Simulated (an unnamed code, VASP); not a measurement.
**One calculation of HfAl2N3, two programs**

```xyz
12
Lattice="3.2433 0.0000 0.0000 -1.6216 2.8088 0.0000 0.0000 0.0000 15.9839" Properties=species:S:1:pos:R:3 pbc="T T T"
Hf    1.6216    0.9363   13.1963
Hf    0.0000    1.8725   16.1978
Al    1.6216    0.9363    2.9695
Al    1.6216    0.9363    7.8814
Al    0.0000    1.8725    5.4243
Al    0.0000    1.8725   10.3349
N     1.6216    0.9363    4.8913
N     1.6216    0.9363    9.8045
N     1.6216    0.9363   15.3305
N     0.0000    1.8725    2.4227
N     0.0000    1.8725    7.3463
N     0.0000    1.8725   12.2517
```

Alike in both runs: functional PBE; k mesh 6 × 6 × 1; occupations gaussian, width 0.1 eV; no spin polarisation.

The unnamed code relaxed the structure, and its values are those at the end. VASP's run is a single point on that final structure, the one shown.

|  | VASP | unnamed code |
| --- | --- | --- |
| version | VASP 6.6.1 | unnamed code |
| potentials or method | VASP PAW PBE potentials, release 64 (Hf_pv, Al, N) | scalar-relativistic, plane waves, PAW |
| plane-wave cutoff (eV) | 520 | 420 |
| valence electrons in the cell | 62 | 94 |

The unnamed code gave:

* gap on the k mesh at the Fermi level (eV): none
* pressure (GPa): -0.3
* rms of the force components (eV/Å): 0.004

Q: Estimate VASP's values.

A: gap on the k mesh at the Fermi level (eV): none; pressure (GPa): -0.8; rms of the force components (eV/Å): 0.012.

A gap of «none» marks a metal or a gap that the smearing closes. With one functional, cell and mesh, what is left measures potentials, basis and numerics. VASP's potentials hold 62 valence electrons a cell and the unnamed code's 94, so a difference there can come from the potentials and not from the codes.

The k mesh is coarse, so the values compare programs but aren't converged. Neither program's run includes spin-orbit coupling.

How long it took:

- unnamed code: 108 s of wall time on 1 thread of an Intel Xeon at 2.5 GHz (Skylake/Cascade Lake), started by `dft run input.yaml --threads 1 --pin off --max-ram 2560MiB --backend cpu --events-out ev --progress --plain --runs-dir out`.

Each run was timed once on a shared host, so it is rough. The unnamed code's time covers its whole relaxation, of 8 steps. The unnamed code was a development build. These times show the scale of the cost.
